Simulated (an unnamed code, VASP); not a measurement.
**Two plane-wave programs on Hf2Pd2Se2Br2O3**

Contents of INCAR:

```
  ALGO = Normal
  EDIFF = 1E-7
  ENCUT = 520
  GGA = PE
  ISIF = 2
  ISMEAR = -1
  LASPH = True
  LCHARG = True
  LELF = True
  LREAL = False
  LVHAR = True
  LWAVE = False
  NBANDS = 53
  NELM = 60
  PREC = Accurate
  SIGMA = 0.05
```

Contents of KPOINTS:

```
k-points
0
Gamma
  5 5 4
```

The input POSCAR:

```
Hf2Pd2Se2Br2O3
1.0
    5.7607000000      0.0000000000      0.0000000000
   -0.5224700000      5.8472000000      0.0000000000
   -1.4884500000     -0.8866300000      6.6503700000
Hf Pd Se Br O
2 2 2 2 3
Direct
    0.7454000000      0.3960200000      0.3498900000
    0.2876300000      0.4532200000      0.5940100000
    0.9085400000      0.1329400000      0.8484900000
    0.2524900000      0.9032300000      0.3587400000
    0.6346900000      0.4035500000      0.9371600000
    0.6259700000      0.7817400000      0.5302300000
    0.8527300000      0.9908900000      0.1535500000
    0.2252600000      0.8208400000      0.8622300000
    0.9604000000      0.2892500000      0.5902600000
    0.4323300000      0.2452400000      0.4086400000
    0.0745700000      0.5830800000      0.3668200000
```

input.yaml

```yaml
crystal:
  lattice:
    - [5.7607, 0.0, 0.0]
    - [-0.52247, 5.8472, 0.0]
    - [-1.48845, -0.88663, 6.65037]
  atoms:
    - { symbol: Hf, position: [0.7454, 0.39602, 0.34989] }
    - { symbol: Hf, position: [0.28763, 0.45322, 0.59401] }
    - { symbol: Pd, position: [0.90854, 0.13294, 0.84849] }
    - { symbol: Pd, position: [0.25249, 0.90323, 0.35874] }
    - { symbol: Se, position: [0.63469, 0.40355, 0.93716] }
    - { symbol: Se, position: [0.62597, 0.78174, 0.53023] }
    - { symbol: Br, position: [0.85273, 0.99089, 0.15355] }
    - { symbol: Br, position: [0.22526, 0.82084, 0.86223] }
    - { symbol: O, position: [0.9604, 0.28925, 0.59026] }
    - { symbol: O, position: [0.43233, 0.24524, 0.40864] }
    - { symbol: O, position: [0.07457, 0.58308, 0.36682] }
hamiltonian:
  xc: pbe
  pseudopotentials: { kind: paw, source: jth }
kpoints:
  mp_grid: { grid: [5, 5, 4] }
scf:
  occupations: { method: fermi_dirac, width: 0.05 }
output:
  forces: true
  stress: true
  eigenvalues: true
```

Alike in both runs: task single point; functional PBE; k mesh 5 × 5 × 4; occupations fermi-dirac, width 0.05 eV; no spin polarisation.

|  | VASP | unnamed code |
| --- | --- | --- |
| version | VASP 6.6.1 | unnamed code |
| potentials or method | VASP PAW PBE potentials, release 64 (Hf_pv, Pd, Se, Br, O) | JTH PAW |
| plane-wave cutoff (eV) | 520 | 1380 |
| valence electrons in the cell | 84 | 104 |

The unnamed code gave:

* gap on the k mesh at the Fermi level (eV): 0.20
* least direct gap on the mesh (eV): 0.46
* pressure (GPa): -0.5
* traceless stress, the component that is largest in VASP (GPa): -0.09
* rms of the force components (eV/Å): 0.043

Problem. Which values does VASP return?

Solution. gap on the k mesh at the Fermi level (eV): 0.20; least direct gap on the mesh (eV): 0.46; pressure (GPa): -0.6; traceless stress, the component that is largest in VASP (GPa): -0.18; rms of the force components (eV/Å): 0.065.

Atom by atom the forces differ by 0.031 eV/Å (rms over components). VASP's potentials hold 84 valence electrons a cell and the unnamed code's 104, so a difference there can come from the potentials and not from the codes.

Neither program's run includes spin-orbit coupling. Noted on the unnamed code's run: odd divisions of the mesh miss points on the zone boundary, where band edges often lie, so the gap on the mesh can be too wide.

Run times:

- unnamed code: 46 s of wall time on 8 threads of an Intel Xeon 6975P-C (Granite Rapids), started by `dft run input.yaml --threads 8 --pin off --max-ram 20480MiB --backend cpu --events-out ev --progress --plain --runs-dir out`.

Each time is that of a single run on a host shared with other jobs, which can slow it. A run may also have computed things that aren't shown. The unnamed code was a development build. These times show the scale of the cost.
